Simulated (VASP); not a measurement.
Crystal: CdS.

```xyz
4
Lattice="4.1370 0.0000 0.0000 -2.0685 3.5827 0.0000 0.0000 0.0000 6.7160" Properties=species:S:1:pos:R:3 pbc="T T T"
Cd    0.0000    2.3885    0.0000
Cd    2.0685    1.1942    3.3580
S     0.0000    2.3885    2.5319
S     2.0685    1.1942    5.8899
```

- Program: VASP 6.6.1
- Task: relaxation of cell and atoms
- Functional: LDA
- Potentials or basis: VASP PAW LDA potentials, release 64 (Cd, S)
- Cutoff: 600 eV
- k mesh: 9 × 9 × 4
- Occupations: gaussian, width 0.02 eV
- Spin: no spin polarisation

At the start: pressure -2.2 GPa; volume 24.89 Å³/atom.

Question: Where does the relaxation end?

Answer: Over 14 steps the energy falls by 6.0 meV/atom and the volume is 24.03 Å³/atom (-3.4 %); space group P6_3mc (No. 186, to 0.1 Å) before and after.

Step by step:
```
step  energy change (eV)  largest force (eV/Å)  pressure (GPa)  volume (Å³)
   1              0.0000                0.0003           -2.16        99.54
   2             -0.0200                0.0141            0.99        94.78
   3             -0.0241                0.0092            0.01        96.11
   4             -0.0241                0.0090           -0.04        96.18
   5             -0.0241                0.0090           -0.04        96.18
   6             -0.0242                0.0086           -0.04        96.18
   7             -0.0241                0.0085           -0.03        96.17
   8             -0.0242                0.0085           -0.04        96.17
   9             -0.0242                0.0012            0.03        96.09
  10             -0.0242                0.0014            0.02        96.11
  11             -0.0242                0.0028            0.00        96.12
  12             -0.0242                0.0015           -0.01        96.12
  13             -0.0242                0.0015            0.00        96.11
  14             -0.0242                0.0012            0.00        96.12
```

Final structure:
```
CELL_PARAMETERS angstrom
4.08401 0.00000 0.00000
-2.04200 3.53686 0.00000
0.00000 0.00000 6.65426
ATOMIC_POSITIONS crystal
Cd 0.33333 0.66667 0.00043
Cd 0.66667 0.33333 0.50043
S 0.33333 0.66667 0.37657
S 0.66667 0.33333 0.87657
```

The LDA cell relaxation behind this (4 atoms in its input) took 6.2 min on one MPI rank of AMD EPYC 9R45 (Zen 5). The command was `mpirun -np 1 vasp_std > vasp.out`. The host was shared with other jobs, which can slow a run.
